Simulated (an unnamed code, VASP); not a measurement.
**One calculation of GaSb3, two programs**

```xyz
4
Lattice="-0.0484 3.6220 3.3565 3.5736 0.0000 3.3082 3.6220 3.6220 -0.0484" Properties=species:S:1:pos:R:3 pbc="T T T"
Ga    0.0000    0.0000    0.0000
Sb    1.7868    1.8110    1.6541
Sb    5.3605    5.4330    4.9622
Sb    3.5736    3.6220    3.3082
```

Change from the starting cell: engineering shear strain xz -0.0267, normal strain along z -0.0733.

Alike in both runs: task single point; functional LDA; k mesh 10 × 10 × 10; occupations gaussian, width 0.15 eV; no spin polarisation.

|  | VASP | unnamed code |
| --- | --- | --- |
| version | VASP 6.6.1 | unnamed code |
| potentials or method | VASP PAW LDA potentials, release 64 (Ga_d, Sb) | scalar-relativistic, plane waves, PAW |
| plane-wave cutoff (eV) | 520 | 420 |
| valence electrons in the cell | 28 | 58 |

VASP gave:

| Property | Result |
| --- | --- |
| gap on the k mesh at the Fermi level (eV) | none |
| pressure (GPa) | 6.8 |
| traceless stress, the component that is largest in VASP (GPa) | 1.24 |
| rms of the force components (eV/Å) | 0.045 |

Estimate the unnamed code's values.

gap on the k mesh at the Fermi level (eV): none; pressure (GPa): 6.5; traceless stress, the component that is largest in VASP (GPa): 1.21; rms of the force components (eV/Å): 0.043.

The unnamed code warns that its potentials were made for another functional, while VASP's fit it. LDA's correlation is that of Perdew and Zunger in VASP and of Perdew and Wang (1992) in the unnamed code. Atom by atom the forces differ by 0.001 eV/Å (rms over components). A gap of «none» marks a metal or a gap that the smearing closes. VASP's potentials hold 28 valence electrons a cell and the unnamed code's 58, so a difference there can come from the potentials and not from the codes.

Neither program's run includes spin-orbit coupling.

Run times:

|  | VASP | unnamed code |
| --- | --- | --- |
| wall time | not given | 58 s |
| run on | 1 core | 2 threads |
| processor | Intel Xeon Platinum 8259CL (Skylake/Cascade Lake) | Arm Neoverse N1 |
| launch command | `mpirun -np 1 vasp_std > vasp.out` | `dft run input.yaml --threads 2 --pin off --max-ram 4096MiB --backend cpu --events-out ev --progress --plain --runs-dir out` |

Each run was timed once on a shared host, so it is rough. A run may also have computed things that aren't shown. The unnamed code was a development build. These times show the scale of the cost.
